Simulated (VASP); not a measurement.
Ga16CuN16 (a cell with a defect): single point with PBE

System: Ga16CuN16 (a cell with a defect).

```
Ga N Cu
1.0
     6.43724    0.00000    0.00000
    -3.21862    5.57482    0.00000
     0.00000    0.00000   10.48707
Ga N Cu
16 16 1
Direct
  0.34082 0.16952 0.24981
  0.17106 0.33748 0.50177
  0.33543 0.16461 0.74720
  0.15638 0.32199 0.99043
  0.33284 0.66818 0.25795
  0.16918 0.83571 0.50147
  0.33969 0.66680 0.74471
  0.15795 0.83210 0.99187
  0.83210 0.18840 0.26546
  0.66064 0.33353 0.50147
  0.83332 0.16581 0.73398
  0.67074 0.33411 0.98860
  0.83026 0.65029 0.26004
  0.66615 0.83481 0.48142
  0.83544 0.66118 0.73539
  0.67572 0.83617 0.97646
  0.33220 0.16662 0.43631
  0.17450 0.34359 0.19557
  0.34071 0.16782 0.93133
  0.17240 0.33249 0.68611
  0.32285 0.66338 0.44652
  0.17094 0.83004 0.18988
  0.33155 0.66292 0.93348
  0.17332 0.83538 0.68579
  0.84014 0.18339 0.44920
  0.66751 0.33479 0.18323
  0.83182 0.17909 0.91501
  0.65965 0.32754 0.68152
  0.84022 0.66076 0.44518
  0.66776 0.83756 0.26086
  0.83534 0.65077 0.91629
  0.66933 0.83079 0.67794
  0.94192 0.98218 0.13081
```

```yaml
Program: VASP 6.6.1
Task: single point
Functional: PBE
Potentials_or_basis: VASP PAW PBE potentials, release 64 (Ga_d, N, Cu)
Cutoff: 520 eV
k_mesh: 1 × 1 × 1, shifted
Occupations: gaussian, width 0.01 eV
Spin: no spin polarisation
```

```
Largest force : 0.190 eV/Å
```

Forces in eV/Å, atoms in the order of the input:
```
Ga   0.003  0.031  0.014
Ga   0.031 -0.015 -0.005
Ga  -0.059  0.051 -0.006
Ga   0.072  0.049 -0.029
Ga   0.023  0.048 -0.068
Ga   0.044 -0.038  0.015
Ga  -0.042  0.004 -0.018
Ga   0.058 -0.018 -0.024
Ga  -0.128  0.018  0.019
Ga   0.053 -0.002  0.022
Ga  -0.050  0.040  0.023
Ga   0.040 -0.036 -0.005
Ga  -0.062 -0.012  0.044
Ga   0.104 -0.031 -0.010
Ga  -0.093  0.043  0.002
Ga   0.062 -0.065  0.030
N    0.007  0.015  0.034
N   -0.057 -0.042 -0.152
N   -0.016  0.037  0.054
N    0.041  0.003 -0.006
N   -0.037 -0.052 -0.070
N    0.108  0.021  0.155
N   -0.039  0.032  0.037
N   -0.016 -0.034  0.015
N    0.033  0.014 -0.042
N   -0.011  0.000  0.141
N   -0.023 -0.018 -0.139
N    0.002  0.044 -0.002
N    0.041 -0.020  0.095
N   -0.079 -0.016  0.023
N   -0.089  0.037 -0.033
N   -0.030 -0.005 -0.017
Cu   0.110 -0.081 -0.097
```

Levels at points of the mesh, in eV from the Fermi level:
```tsv
k point	band 148	band 149	band 150	band 151	band 152	band 153
(0.25, 0.25, 0.25)	-2.87	-2.48	-0.15	1.01	1.59	1.87
```

It took 20 min on 1 thread of Intel(R) Xeon(R) Platinum 8488C (Sapphire Rapids), with other jobs on the host, peak memory 0.58 GiB.

Caveat: the k points lie up to 0.56 Å⁻¹ apart; the cell carries a net charge on a neutralising background, which shifts energy and pressure; the cell is charged against a uniform background, so pressure and absolute levels hang on convention.
